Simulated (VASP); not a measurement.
# Al (Im-3m) in VASP: single point with HSE06

Aim: the single point of Al with HSE06.

All numbers are computed with VASP 6.6.1; they aren't measurements. Logs are shortened: lines on timing, memory, paths and dates and some standing lists are left out, and cuts for length are marked.

## Step 1: The cell of the first run

Symmetry: Im-3m, No. 229, cubic system. Conventional cell: a = 3.213 Å, b = 3.213 Å, c = 3.213 Å, α = 90.00°, β = 90.00°, γ = 90.00°. Al (site symmetry m-3m) has 14 Al at 2.78 to 3.21 Å within 3.7 Å.

This isn't the form of Al at room conditions, which is fcc.

## Step 2: Single point, HSE06

Contents of POSCAR:

```
Al
1.0
   -1.6067198614      1.6067198614      1.6067198614
    1.6067198614     -1.6067198614      1.6067198614
    1.6067198614      1.6067198614     -1.6067198614
Al
1
Direct
    0.0000000000      0.0000000000      0.0000000000
```

Contents of INCAR.step1:

```
PREC = Accurate
ENCUT = 400
EDIFF = 1E-5
ISMEAR = 0
SIGMA = 0.1
LREAL = False
LASPH = True
NELM = 120
ALGO = Normal
ISIF = 2
LWAVE = True
LCHARG = False
NBANDS = 8
GGA = PE
GGA_COMPAT = False
```

Contents of INCAR.step2:

```
PREC = Accurate
ENCUT = 400
EDIFF = 1E-6
ISMEAR = 0
SIGMA = 0.1
LREAL = False
LASPH = True
NELM = 120
ALGO = Normal
ISIF = 2
LWAVE = False
LCHARG = False
GGA = PE
LHFCALC = True
HFSCREEN = 0.2079
PRECFOCK = Normal
NBANDS = 8
ISTART = 1
GGA_COMPAT = False
```

Contents of KPOINTS:

```
regular mesh
0
Gamma
  8 8 8
```

Potentials or basis: VASP PAW PBE potentials, release 64 (Al).

Command:

```bash
$ cat potpaw_PBE.64/Al/POTCAR > POTCAR
$ cp INCAR.step1 INCAR
$ mpirun -np 1 vasp_std > vasp.out
$ cp INCAR.step2 INCAR
$ mpirun -np 1 vasp_std > vasp.out
```

OUTCAR:

```text
PREC = Accurate
   ENCUT = 400
   EDIFF = 1E-6
   ISMEAR = 0
   LREAL = False
   LASPH = True
   NELM = 120
   ISIF = 2
   GGA = PE
   LHFCALC = True
   HFSCREEN = 0.2079
   PRECFOCK = Normal
   ISTART = 1

 ion  position               nearest neighbor table
   1  0.000  0.000  0.000-

  LATTYP: Found a body centered cubic cell.
 ALAT       =     3.2134397228

  Lattice vectors:

 A1 = (  -1.6067198614,   1.6067198614,   1.6067198614)
 A2 = (   1.6067198614,  -1.6067198614,   1.6067198614)
 A3 = (   1.6067198614,   1.6067198614,  -1.6067198614)

Analysis of symmetry for initial positions (statically):
=====================================================================
 Subroutine PRICEL returns:
 Original cell was already a primitive cell.

 Routine SETGRP: Setting up the symmetry group for a
 body centered cubic supercell.

 Subroutine GETGRP returns: Found 48 space group operations
 (whereof 48 operations were pure point group operations)
 out of a pool of 48 trial point group operations.

The static configuration has the point symmetry O_h .

Analysis of symmetry for dynamics (positions and initial velocities):
=====================================================================
 Subroutine PRICEL returns:
 Original cell was already a primitive cell.

 Routine SETGRP: Setting up the symmetry group for a
 body centered cubic supercell.

 Subroutine GETGRP returns: Found 48 space group operations
 (whereof 48 operations were pure point group operations)
 out of a pool of 48 trial point group operations.

The dynamic configuration has the point symmetry O_h .

 Subroutine INISYM returns: Found 48 space group operations
 (whereof 48 operations are pure point group operations),
 and found     1 'primitive' translations

----------------------------------------------------------------------------------------

                                     Primitive cell

  volume of cell :      16.5913

  direct lattice vectors                    reciprocal lattice vectors
    -1.606719861  1.606719861  1.606719861     0.000000000  0.311193016  0.311193016
     1.606719861 -1.606719861  1.606719861     0.311193016  0.000000000  0.311193016
     1.606719861  1.606719861 -1.606719861     0.311193016  0.311193016  0.000000000

  length of vectors
     2.782920433  2.782920433  2.782920433     0.440093384  0.440093384  0.440093384

  position of ions in fractional coordinates (direct lattice)
     0.000000000  0.000000000  0.000000000

  ion indices of the primitive-cell ions
   primitive index   ion index
                 1           1

----------------------------------------------------------------------------------------

 KPOINTS: regular mesh

Automatic generation of k-mesh.
 Grid dimensions read from file:
 generate k-points for:    8    8    8

 Generating k-lattice:

  Cartesian coordinates                     Fractional coordinates (reciprocal lattice)
     0.000000000  0.038899127  0.038899127     0.125000000  0.000000000  0.000000000
     0.038899127  0.000000000  0.038899127     0.000000000  0.125000000  0.000000000
     0.038899127  0.038899127  0.000000000     0.000000000  0.000000000  0.125000000

  Length of vectors
     0.055011673  0.055011673  0.055011673

  Shift w.r.t. Gamma in fractional coordinates (k-lattice)
     0.000000000  0.000000000  0.000000000

 Subroutine IBZKPT returns following result:
 ===========================================

 Found     29 irreducible k-points:

 Following reciprocal coordinates:
            Coordinates               Weight
  0.000000  0.000000  0.000000      1.000000
  0.125000  0.000000  0.000000     12.000000
  0.250000  0.000000  0.000000     12.000000
  0.375000  0.000000  0.000000     12.000000
  0.500000  0.000000  0.000000      6.000000
  0.125000  0.125000  0.000000     24.000000
[... 16 lines left out ...]
 -0.250000  0.250000  0.250000      6.000000
 -0.375000  0.375000  0.250000     24.000000
 [... further k-points ...]
   k-points           NKPTS =     29   k-points in BZ     NKDIM =    512   number of bands    NBANDS=      8
   number of dos      NEDOS =    301   number of ions     NIONS =      1
   total plane-waves  NPLWV =   5832
   dimension x,y,z NGX =    18 NGY =   18 NGZ =   18
   dimension x,y,z NGXF=    36 NGYF=   36 NGZF=   36
   ions per type =               1
   NGX,Y,Z   is equivalent  to a cutoff of  10.75, 10.75, 10.75 a.u.
   NGXF,Y,Z  is equivalent  to a cutoff of  21.51, 21.51, 21.51 a.u.
 SYSTEM =  unknown system
   PREC   = accura    normal or accurate (medium, high low for compatibility)
   ISTART =      1    job   : 0-new  1-cont  2-samecut
   ICHARG =      0    charge: 1-file 2-atom 10-const
   ISPIN  =      1    spin polarized calculation?
   LNONCOLLINEAR =      F non collinear calculations
   LSORBIT =      F    spin-orbit coupling
   LASPH  =      T    aspherical Exc in radial PAW
   ENCUT  =  400.0 eV  29.40 Ry    5.42 a.u.   4.54  4.54  4.54*2*pi/ulx,y,z
   NELM   =    120;   NELMIN=  2; NELMDL=  0     # of ELM steps
   EDIFF  = 0.1E-05   stopping-criterion for ELM
   LREAL  =      F    real-space projection
   EDIFFG = 0.1E-04   stopping-criterion for IOM
   NSW    =      0    number of steps for IOM
   IBRION =     -1    ionic relax: 0-MD 1-quasi-New 2-CG
   NFREE  =      0    steps in history (QN), initial steepest desc. (CG)
   ISIF   =      2    stress and relaxation
   ISYM   =      3    0-nonsym 1-usesym 2-fastsym
   POTIM  = 0.5000    time-step for ionic-motion
   TEBEG  =    0.0;   TEEND  =   0.0 temperature during run
   PSTRESS=    0.0 pullay stress
   NELECT =       3.0000    total number of electrons
   NUPDOWN=      -1.0000    fix difference up-down
   EMIN   =  10.00;   EMAX   =-10.00  energy-range for DOS
   EFERMI =   0.00;   METHOD = LEGACY
   ISMEAR =     0;   SIGMA  =   0.10  broadening in eV -4-tet -1-fermi 0-gaus
   EFERMI_NEDOS =   21; number of points for ismear=-14 and -15
   IALGO  =     38    algorithm
   IMIX   =      1    mixing-type and parameters
     AMIX     =   0.40;   BMIX     =  1.00
     AMIX_MAG =   1.60;   BMIX_MAG =  1.00
  volume/ion in A,a.u.               =      16.59       111.96
  Fermi-wavevector in a.u.,A,eV,Ry     =   0.925739  1.749392 11.660086  0.856992
  Thomas-Fermi vector in A             =   2.051626
   LORBIT       =      0    0 simple, 1 ext, 2 COOP (PROOUT), +10 PAW based schemes
   GGA     = PE    functional components
   LHFCALC =     T    Hartree Fock is set to
   PRECFOCK=normal    Normal, Fast or Accurate (Low or Medium for compatibility)
   ENCUT4O =  -1.0   cutoff for four orbital integrals eV
   NKREDX  =     1    reduce k-point grid by
   NKREDY  =     1    reduce k-point grid by
   NKREDZ  =     1    reduce k-point grid by
   AEXX    =    0.2500 exact exchange contribution
   HFSCREEN=    0.2079 screening length (either q_TF or 0.3 A-1)
   HFSCREENC=   0.2079 screening length for correlation (either q_TF or 0.3 A-1)
   ENCUTFOCK=  -1.0 apply spherical cutoff to Coloumb kernel
   IVDW    =     0    specifies the selected vdW correction
   LEPSILON=     F    determine dielectric tensor
   LRPA    =     F    only Hartree local field effects (RPA)
 non-spin polarized calculation
 Gauss-broadening in eV      SIGMA  =   0.10
  energy-cutoff  :      400.00
  volume of cell :       16.59
 maximum number of plane-waves:       321
  NGX = 14; NGY = 14; NGZ = 14

 number of electron       3.0000000 magnetization

 Free energy of the ion-electron system (eV)
  ---------------------------------------------------
  ext. energy  EPLUGINS =         0.00000000
  ---------------------------------------------------
  free energy    TOTEN  =        -3.94895531 eV

  energy without entropy =       -3.94442866  energy(sigma->0) =       -3.94669199

 E-fermi :   8.1198     XC(G=0):  -8.4002

 val. band max:        8.0620637454   @ k =   0.2500   0.2500   0.1250
 cond. band min:       8.1538281151   @ k =  -0.3750   0.3750   0.1250
 fundamental gap:      0.0917643696
 Fermi energy:         8.1198286401

 k-point     1 :       0.0000    0.0000    0.0000
  band No.  band energies     occupation
      1      -4.7144      2.00000
      2      22.3142      0.00000
      3      22.3142      0.00000
      4      22.3142      0.00000
      5      23.7240      0.00000
      6      23.7240      0.00000
      7      23.7240      0.00000
      8      25.3347      0.00000

 k-point     2 :       0.1250    0.0000    0.0000
  band No.  band energies     occupation
      1      -4.2126      2.00000
      2      18.2090      0.00000
      3      20.2768      0.00000
      4      20.8010      0.00000
      5      22.2168      0.00000
      6      23.3532      0.00000
      7      25.1104      0.00000
      8      25.5780      0.00000

 k-point     3 :       0.2500    0.0000    0.0000
  band No.  band energies     occupation
      1      -2.7102      2.00000
      2      12.7512      0.00000
      3      18.4160      0.00000
      4      18.8008      0.00000
      5      20.3342      0.00000
      6      21.7704      0.00000
      7      26.6406      0.00000
      8      26.8358      0.00000

 k-point     4 :       0.3750    0.0000    0.0000
  band No.  band energies     occupation
      1      -0.2147      2.00000
      2       7.6853      2.00000
      3      17.2876      0.00000
      4      17.4922      0.00000
      5      19.1320      0.00000
      6      20.6780      0.00000
      7      28.3764      0.00000
      8      29.1562      0.00000

 k-point     5 :       0.5000    0.0000    0.0000
  band No.  band energies     occupation
      1       3.0085      2.00000
      2       3.5564      2.00000
      3      16.9105      0.00000
      4      17.0455      0.00000
      5      18.7249      0.00000
      6      20.2877      0.00000
      7      29.9228      0.00000
      8      31.2750      0.00000

 k-point     6 :       0.1250    0.1250    0.0000
  band No.  band energies     occupation
      1      -3.2106      2.00000
      2      15.5488      0.00000
      3      15.9669      0.00000
      4      19.0267      0.00000
      5      22.7482      0.00000
      6      22.9358      0.00000
      7      26.0190      0.00000
      8      26.3943      0.00000

 k-point     7 :       0.2500    0.1250    0.0000
  band No.  band energies     occupation
      1      -1.2118      2.00000
      2      10.4805      0.00000
      3      14.0719      0.00000
      4      17.4848      0.00000
      5      21.3949      0.00000
      6      23.7322      0.00000
      7      25.7718      0.00000
      8      29.6172      0.00000
[... 133 lines left out ...]
 k-point    20 :      -0.3750    0.5000    0.1250
  band No.  band energies     occupation
      1       2.7592      2.00000
      2       6.7149      2.00000
      3      10.5084      0.00000
      4      17.9335      0.00000
      5      20.5241      0.00000
      6      21.7284      0.00000
      7      24.4504      0.00000
      8      28.7411      0.00000

 k-point    21 :      -0.3750   -0.3750    0.1250
  band No.  band energies     occupation
      1       5.8989      2.00000
      2       5.8989      2.00000
      3       6.9333      2.00000
      4      19.9704      0.00000
      5      20.5756      0.00000
      6      20.5756      0.00000
      7      22.3122      0.00000
      8      33.0285      0.00000

 k-point    22 :       0.2500    0.2500    0.2500
  band No.  band energies     occupation
      1       6.8298      2.00000
      2       6.8298      2.00000
      3       6.8298      2.00000
      4       8.4239      0.00002
      5      31.1750      0.00000
      6      31.1750      0.00000
      7      32.2992      0.00000
      8      32.2992      0.00000

 k-point    23 :      -0.2500    0.2500    0.2500
  band No.  band energies     occupation
      1      -0.7131      2.00000
      2      13.5666      0.00000
      3      13.5666      0.00000
      4      15.1640      0.00000
      5      16.7065      0.00000
      6      25.8953      0.00000
      7      27.1018      0.00000
      8      28.0641      0.00000

 k-point    24 :      -0.3750    0.3750    0.2500
  band No.  band energies     occupation
      1       1.7729      2.00000
      2       9.5029      0.00000
      3      12.2763      0.00000
      4      14.4754      0.00000
      5      17.2633      0.00000
      6      23.4807      0.00000
      7      25.6292      0.00000
      8      28.6478      0.00000

 [... further k-points ...]

------------------------ aborting loop because EDIFF is reached ----------------------------------------

  FORCE on cell =-STRESS in cart. coord.  units (eV):
  Direction    XX          YY          ZZ          XY          YZ          ZX
  --------------------------------------------------------------------------------------
  -------------------------------------------------------------------------------------
  Total        0.1316475      0.1316475      0.1316475     -0.0000000     -0.0000000     -0.0000000
  in kB       12.7128470     12.7128470     12.7128470     -0.0000000     -0.0000000     -0.0000000
  external PRESSURE =      12.7128470 kB  Pullay stress =       0.0000000 kB

 VOLUME and BASIS-vectors are now :
 -----------------------------------------------------------------------------
  energy-cutoff  :      400.00
  volume of cell :       16.59
      direct lattice vectors                 reciprocal lattice vectors
    -1.606719861  1.606719861  1.606719861     0.000000000  0.311193016  0.311193016
     1.606719861 -1.606719861  1.606719861     0.311193016  0.000000000  0.311193016
     1.606719861  1.606719861 -1.606719861     0.311193016  0.311193016  0.000000000

 POSITION                                       TOTAL-FORCE (eV/Angst)
 -----------------------------------------------------------------------------------
      0.00000      0.00000      0.00000         0.000000     -0.000000      0.000000
 -----------------------------------------------------------------------------------
    total drift:                                0.000000      0.000025      0.000057

  FREE ENERGIE OF THE ION-ELECTRON SYSTEM (eV)
  ---------------------------------------------------
  free  energy   TOTEN  =        -3.9489553091 eV

  energy  without entropy=       -3.9444286630  energy(sigma->0) =       -3.94669199
```

Wall time 4.5 min (1 thread of Intel Xeon 8481C, shared host); peak memory 0.22 GiB.

Results:

```
Free energy            : -3.9490 eV
Pressure               : 1.3 GPa
Band gap on the k mesh : zero (an odd number of electrons rules out a gap without spin polarisation)
```

Caveat: the PAW data sets were made with another functional, which shifts forces and pressure a little.

The gap in the log of VASP goes by the Fermi energy; the results here count the filled bands.